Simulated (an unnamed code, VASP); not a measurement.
## Co2Ru3: VASP beside the unnamed code

```
CELL_PARAMETERS angstrom
2.66860 0.00000 0.00000
-1.33430 2.31107 0.00000
0.00000 0.00000 20.68432
ATOMIC_POSITIONS crystal
Co 0.33333 0.66667 0.65122
Co 0.33333 0.66667 0.84878
Co 0.66667 0.33333 0.15122
Co 0.66667 0.33333 0.34878
Ru 0.33333 0.66667 0.05153
Ru 0.33333 0.66667 0.25000
Ru 0.33333 0.66667 0.44847
Ru 0.66667 0.33333 0.75000
Ru 0.66667 0.33333 0.94847
Ru 0.66667 0.33333 0.55153
```

Alike in both runs: functional PBE; k mesh 6 × 6 × 1; occupations gaussian, width 0.1 eV; collinear spin.

The unnamed code relaxed the structure, and its values are those at the end. VASP's run is a single point on that final structure, the one shown.

```csv
,VASP,unnamed code
version,VASP 6.6.1,unnamed code
potentials or method,"VASP PAW PBE potentials, release 64 (Co, Ru_pv)","scalar-relativistic, plane waves, PAW"
plane-wave cutoff (eV),520,420
valence electrons in the cell,120,164
```

The unnamed code gave:

```
gap on the k mesh at the Fermi level (eV)                     : none
pressure (GPa)                                                : 0.0
rms of the force components (eV/Å)                            : 0.001
net moment per atom (μB)                                      : 0.56
size of the moment on the site where the two differ most (μB) : 1.37
```

Question: Which values does VASP return?

Answer: gap on the k mesh at the Fermi level (eV): none; pressure (GPa): 0.0; rms of the force components (eV/Å): 0.004; net moment per atom (μB): 0.56; size of the moment on the site where the two differ most (μB): 1.33.

Site moments also hang on the region over which each program counts them. A gap of «none» marks a metal or a gap that the smearing closes. VASP's potentials hold 120 valence electrons a cell and the unnamed code's 164, so a difference there can come from the potentials and not from the codes.

The k mesh is coarse, so the values compare programs but aren't converged.

Run times:

- unnamed code: 157 s of wall time on 1 thread of an AMD EPYC (Zen 3), started by `dft run input.yaml --threads 1 --pin off --max-ram 2560MiB --backend cpu --events-out ev --progress --plain --runs-dir out`.

Each run was timed once on a host shared with other jobs, which can slow it. The unnamed code's time covers its whole relaxation, of 5 steps. The unnamed code was a development build. These times show the scale of the cost.
